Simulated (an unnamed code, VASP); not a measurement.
Two plane-wave programs on CoSi

INCAR

```
SYSTEM = CoSi
PREC = Accurate
ENCUT = 520
EDIFF = 1E-7
ISMEAR = 0
SIGMA = 0.15
LREAL = .FALSE.
LASPH = .TRUE.
NELM = 100
ALGO = Fast
ISIF = 2
LWAVE = .FALSE.
LCHARG = .FALSE.
GGA = PS
NBANDS = 36
```

Contents of KPOINTS:

```
Automatic mesh
0
G
  10 10 10
  0 0 0
```

Contents of POSCAR:

```
CoSi
1.0
    3.7279516941      0.0000000000      0.0000000000
    0.0000000000      5.0436993509      0.0000000000
    0.0000000000      0.0000000000      4.3858255225
Co Si
4 4
Direct
    0.1456446743      0.1456446743      0.1456446743
    0.3543553257      0.8543553257      0.6456446743
    0.6456446743      0.3543553257      0.8543553257
    0.8543553257      0.6456446743      0.3543553257
    0.8433288496      0.8433288496      0.8433288496
    0.6566711504      0.1566711504      0.3433288496
    0.3433288496      0.6566711504      0.1566711504
    0.1566711504      0.3433288496      0.6566711504
```

Input for the unnamed code:

```yaml
crystal:
  lattice:
    - [3.7279516941, 0.0, 0.0]
    - [0.0, 5.0436993509, 0.0]
    - [0.0, 0.0, 4.3858255225]
  atoms:
    - { symbol: Co, position: [0.1456446743, 0.1456446743, 0.1456446743] }
    - { symbol: Co, position: [0.3543553257, 0.8543553257, 0.6456446743] }
    - { symbol: Co, position: [0.6456446743, 0.3543553257, 0.8543553257] }
    - { symbol: Co, position: [0.8543553257, 0.6456446743, 0.3543553257] }
    - { symbol: Si, position: [0.8433288496, 0.8433288496, 0.8433288496] }
    - { symbol: Si, position: [0.6566711504, 0.1566711504, 0.3433288496] }
    - { symbol: Si, position: [0.3433288496, 0.6566711504, 0.1566711504] }
    - { symbol: Si, position: [0.1566711504, 0.3433288496, 0.6566711504] }
basis:
  ecutwfc: 420
kpoints:
  mp_grid: { grid: [10, 10, 10] }
hamiltonian:
  xc: pbesol
scf:
  occupations: { method: gaussian, width: 0.15 }
output:
  forces: true
  stress: true
  eigenvalues: true
  write_density: true
  write_potential: true
  elf: true
  volumetric_format: npy
```

Change from the starting cell: strain -0.1500 x Voigt [1, -1, 0, 0, 0, 0], atoms carried along.

Alike in both runs: task single point; functional PBEsol; k mesh 10 × 10 × 10; occupations gaussian, width 0.15 eV; no spin polarisation.

```csv
,VASP,unnamed code
version,VASP 6.6.1,unnamed code
potentials or method,"VASP PAW PBE potentials, release 64 (Co, Si)","scalar-relativistic, plane waves, PAW"
plane-wave cutoff (eV),520,420
valence electrons in the cell,52,84
```

```tsv
	VASP	unnamed code	unnamed code less VASP
gap on the k mesh at the Fermi level (eV)	none	none	-
pressure (GPa)	26.9	26.5	-0.43
traceless stress, the component that is largest in VASP (GPa)	58.25	57.80	-0.451
rms of the force components (eV/Å)	0.926	0.904	-0.0216
```

VASP's potentials were made for PBE, not for PBEsol. Atom by atom the forces differ by 0.026 eV/Å (rms over components). A gap of «none» marks a metal or a gap that the smearing closes. VASP's potentials hold 52 valence electrons a cell and the unnamed code's 84, so a difference there can come from the potentials and not from the codes.

Cost of the runs:

- unnamed code: 20 s of wall time on 2 threads of an AMD EPYC 9R45 (Zen 5), started by `dft run input.yaml --threads 2 --pin off --max-ram 5120MiB --backend cpu --events-out ev --progress --plain --runs-dir out`.

Each run was timed once on a host shared with other jobs, which can slow it. A time includes anything else that the run computed. The unnamed code was a development build. These times show the scale of the cost.
